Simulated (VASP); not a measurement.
# Ta2N3 (Pnma) in VASP: a series of runs, part 2 of 2

VASP 6.6.1. The steps go on from the part before.

## 3. Single point, r2SCAN

This run uses another cell than the first one, of 10.00 Å³/atom.

Input file POSCAR:

```
Ta2N3
1.0
    8.2027215400      0.0000000000      0.0000000000
    0.0000000000      2.9864842700      0.0000000000
    0.0000000000      0.0000000000      8.1637798800
Ta N
8 12
Direct
    0.0208895200      0.2500000000      0.6869830600
    0.9791104800      0.7500000000      0.3130169400
    0.4791104800      0.7500000000      0.1869830600
    0.5208895200      0.2500000000      0.8130169400
    0.1938835800      0.2500000000      0.0050361000
    0.8061164200      0.7500000000      0.9949639000
    0.3061164200      0.7500000000      0.5050361000
    0.6938835800      0.2500000000      0.4949639000
    0.4538238300      0.2500000000      0.3746683400
    0.5461761700      0.7500000000      0.6253316600
    0.0461761700      0.7500000000      0.8746683400
    0.9538238300      0.2500000000      0.1253316600
    0.1209778200      0.2500000000      0.4514138000
    0.8790221800      0.7500000000      0.5485862000
    0.3790221800      0.7500000000      0.9514138000
    0.6209778200      0.2500000000      0.0485862000
    0.2801643100      0.2500000000      0.6996056000
    0.7198356900      0.7500000000      0.3003944000
    0.2198356900      0.7500000000      0.1996056000
    0.7801643100      0.2500000000      0.8003944000
```

Input file INCAR.step1:

```
SYSTEM = Ta2N3
  ALGO = Normal
  EDIFF = 1E-4
  ENCUT = 520
  GGA = PE
  ISMEAR = 0
  KPAR = 4
  LASPH = .TRUE.
  LCHARG = .FALSE.
  LREAL = Auto
  LWAVE = .TRUE.
  NBANDS = 90
  NELM = 80
  PREC = Accurate
  SIGMA = 0.05
```

Input file INCAR.step2:

```
SYSTEM = Ta2N3
  ALGO = Normal
  EDIFF = 1E-6
  ENCUT = 520
  ISIF = 2
  ISMEAR = 0
  ISTART = 1
  KPAR = 4
  LASPH = .TRUE.
  LCHARG = .FALSE.
  LMIXTAU = .TRUE.
  LREAL = Auto
  LWAVE = .FALSE.
  METAGGA = R2SCAN
  NBANDS = 90
  NELM = 80
  PREC = Accurate
  SIGMA = 0.05
```

Input file KPOINTS:

```
k-points
0
G
  4 8 4
  0 0 0
```

Potentials or basis: VASP PAW PBE potentials, release 64 (Ta_pv, N).

Run with:

```console
cat potpaw_PBE.64/Ta_pv/POTCAR potpaw_PBE.64/N/POTCAR > POTCAR
cp INCAR.step1 INCAR
mpirun -np 4 vasp_std > vasp.out
cp INCAR.step2 INCAR
mpirun -np 4 vasp_std > vasp.out
```

OUTCAR:

```text
SYSTEM = Ta2N3
   EDIFF = 1E-6
   ENCUT = 520
   ISIF = 2
   ISMEAR = 0
   ISTART = 1
   LASPH = .TRUE.
   LREAL = Auto
   METAGGA = R2SCAN
   NELM = 80
   PREC = Accurate

 ion  position               nearest neighbor table
   1  0.021  0.250  0.687-  13 2.09  17 2.13  11 2.15  11 2.15  20 2.18  14 2.20  14 2.20   5 2.96
                             8 3.11   7 3.15   7 3.15   6 3.41   6 3.41   2 3.42   2 3.42
   2  0.979  0.750  0.313-  14 2.09  18 2.13  12 2.15  12 2.15  19 2.18  13 2.20  13 2.20   6 2.96
                             7 3.11   8 3.15   8 3.15   5 3.41   5 3.41   1 3.42   1 3.42
   3  0.479  0.750  0.187-  15 2.09  19 2.13   9 2.15   9 2.15  18 2.18  16 2.20  16 2.20   7 2.96
                             6 3.11   5 3.15   5 3.15   8 3.41   8 3.41   4 3.42   4 3.42
   4  0.521  0.250  0.813-  16 2.09  20 2.13  10 2.15  10 2.15  17 2.18  15 2.20  15 2.20   8 2.96
                             5 3.11   6 3.15   6 3.15   7 3.41   7 3.41   3 3.42   3 3.42
   5  0.194  0.250  0.005-  15 2.17  15 2.17  19 2.19  19 2.19  11 2.20  11 2.20  12 2.20  17 2.59
                             1 2.96   4 3.11   3 3.15   3 3.15   2 3.41   2 3.41   6 3.51   6 3.51
   6  0.806  0.750  0.995-  16 2.17  16 2.17  20 2.19  20 2.19  12 2.20  12 2.20  11 2.20  18 2.59
                             2 2.96   3 3.11   4 3.15   4 3.15   1 3.41   1 3.41   5 3.51   5 3.51
   7  0.306  0.750  0.505-  13 2.17  13 2.17  17 2.19  17 2.19   9 2.20   9 2.20  10 2.20  19 2.59
[... 2383 lines left out ...]
 [... further k-points ...]

 [bands above 86 left out]

------------------------ aborting loop because EDIFF is reached ----------------------------------------

  FORCE on cell =-STRESS in cart. coord.  units (eV):
  Direction    XX          YY          ZZ          XY          YZ          ZX
  --------------------------------------------------------------------------------------
  -------------------------------------------------------------------------------------
  Total       -0.0167774     -0.5671053      0.2154634      0.0000000      0.0000000      0.0000000
  in kB       -0.1344084     -4.5432305      1.7261343      0.0000000      0.0000000      0.0000000
  external PRESSURE =      -0.9838349 kB  Pullay stress =       0.0000000 kB

 VOLUME and BASIS-vectors are now :
 -----------------------------------------------------------------------------
  energy-cutoff  :      520.00
  volume of cell :      199.99
      direct lattice vectors                 reciprocal lattice vectors
     8.202721540  0.000000000  0.000000000     0.121910758  0.000000000  0.000000000
     0.000000000  2.986484270  0.000000000     0.000000000  0.334841877  0.000000000
     0.000000000  0.000000000  8.163779880     0.000000000  0.000000000  0.122492279

 POSITION                                       TOTAL-FORCE (eV/Angst)
 -----------------------------------------------------------------------------------
      0.17135      0.74662      5.60838        -0.005321     -0.000000     -0.022252
      8.03137      2.23986      2.55540         0.005321      0.000000      0.022252
      3.93001      2.23986      1.52649         0.005321      0.000000     -0.022252
      4.27271      0.74662      6.63729        -0.005321      0.000000      0.022252
      1.59037      0.74662      0.04111         0.016621      0.000000      0.007316
      6.61235      2.23986      8.12267        -0.016621      0.000000     -0.007316
[... 12 lines left out ...]
      1.80325      2.23986      1.62954        -0.016565      0.000000      0.001974
      6.39947      0.74662      6.53424         0.016565      0.000000     -0.001974
 -----------------------------------------------------------------------------------
    total drift:                                0.000000     -0.000000     -0.000000

  FREE ENERGIE OF THE ION-ELECTRON SYSTEM (eV)
  ---------------------------------------------------
  free  energy   TOTEN  =      -523.0947555185 eV

  energy  without entropy=     -523.0880576017  energy(sigma->0) =     -523.09140656
```

OSZICAR.step1:

```text
N       E                     dE             d eps       ncg     rms          rms(c)
DAV:   1     0.152020008716E+04    0.15202E+04   -0.80984E+04  8100   0.174E+03
DAV:   2    -0.107337030299E+03   -0.16275E+04   -0.15648E+04  9092   0.517E+02
DAV:   3    -0.252609782487E+03   -0.14527E+03   -0.14296E+03  9374   0.143E+02
DAV:   4    -0.256464889885E+03   -0.38551E+01   -0.38262E+01  9712   0.235E+01
DAV:   5    -0.256565220684E+03   -0.10033E+00   -0.10016E+00  9824   0.333E+00    0.781E+01
DAV:   6    -0.216529898771E+03    0.40035E+02   -0.25874E+02 10182   0.503E+01    0.318E+01
DAV:   7    -0.215455313989E+03    0.10746E+01   -0.16968E+01  9696   0.133E+01    0.189E+01
DAV:   8    -0.215210838301E+03    0.24448E+00   -0.10578E+00  9846   0.483E+00    0.122E+00
DAV:   9    -0.215203924965E+03    0.69133E-02   -0.12544E-01 10168   0.133E+00    0.642E-01
DAV:  10    -0.215203595014E+03    0.32995E-03   -0.23404E-02 11208   0.578E-01    0.351E-01
DAV:  11    -0.215203237659E+03    0.35736E-03   -0.46914E-03 10520   0.290E-01    0.163E-01
DAV:  12    -0.215203372112E+03   -0.13445E-03   -0.92267E-04  8344   0.124E-01    0.452E-02
DAV:  13    -0.215203369869E+03    0.22433E-05   -0.69286E-05  5424   0.466E-02
   1 F= -.21520337E+03 E0= -.21519973E+03  d E =-.727983E-02
```

Run time: 17 min. Hardware: 4 MPI ranks of Oxide Virtual Turin-like, shared host; peak memory 0.65 GiB.

What came out:

```yaml
Free_energy: -523.0948 eV
Pressure: -0.1 GPa
Largest_force: 0.033 eV/Å
Band_gap_on_the_k_mesh: zero (bands 74 and 75 overlap by 1.32 eV)
```

Forces on the atoms (eV/Å):
```
Ta  -0.005  0.000 -0.022
Ta   0.005  0.000  0.022
Ta   0.005  0.000 -0.022
Ta  -0.005  0.000  0.022
Ta   0.017  0.000  0.007
Ta  -0.017  0.000 -0.007
Ta  -0.017  0.000  0.007
Ta   0.017  0.000 -0.007
N   -0.018  0.000  0.028
N    0.018  0.000 -0.028
N    0.018  0.000  0.028
N   -0.018  0.000 -0.028
N    0.013  0.000 -0.009
N   -0.013  0.000  0.009
N   -0.013  0.000 -0.009
N    0.013  0.000  0.009
N    0.017  0.000  0.002
N   -0.017  0.000 -0.002
N   -0.017  0.000  0.002
N    0.017  0.000 -0.002
```

Stress tensor (GPa, compression positive):
```
-0.01  0.00  0.00
 0.00 -0.45  0.00
 0.00  0.00  0.17
```

Levels at points of the mesh, in eV from the Fermi level:
| k point | band 70 | band 71 | band 72 | band 73 | band 74 | band 75 | band 76 | band 77 | band 78 | band 79 |
| --- | --- | --- | --- | --- | --- | --- | --- | --- | --- | --- |
| (0.00, 0.00, 0.00) | -2.31 | -1.94 | -1.36 | -1.36 | -1.06 | -0.20 | -0.05 | 1.28 | 1.48 | 1.54 |
| (0.50, 0.00, 0.00) | -2.09 | -2.05 | -2.05 | -1.33 | -1.33 | -0.19 | -0.19 | 1.38 | 1.38 | 1.90 |
| (0.00, 0.50, 0.00) | -2.84 | -2.75 | -2.75 | 0.14 | 0.14 | 0.65 | 0.65 | 2.57 | 2.57 | 2.71 |
| (0.50, 0.50, 0.00) | -2.71 | -2.71 | -2.71 | 0.22 | 0.22 | 0.22 | 0.22 | 2.86 | 2.86 | 2.86 |
| (0.00, 0.00, 0.50) | -1.97 | -1.86 | -1.86 | -1.31 | -1.31 | -0.24 | -0.24 | 1.58 | 1.58 | 1.98 |
| (0.50, 0.00, 0.50) | -2.06 | -1.72 | -1.72 | -1.15 | -1.15 | -1.01 | -1.01 | 1.72 | 1.72 | 2.12 |
| (0.00, 0.50, 0.50) | -2.93 | -2.80 | -2.80 | 0.31 | 0.31 | 0.44 | 0.44 | 2.55 | 2.55 | 2.80 |
| (0.50, 0.50, 0.50) | -2.87 | -2.87 | -2.87 | 0.23 | 0.23 | 0.23 | 0.23 | 2.85 | 2.85 | 2.85 |

Caveat: the PAW data sets were made with another functional, which shifts forces and pressure a little; spin-orbit coupling is left out, which moves the levels of the heavy elements.
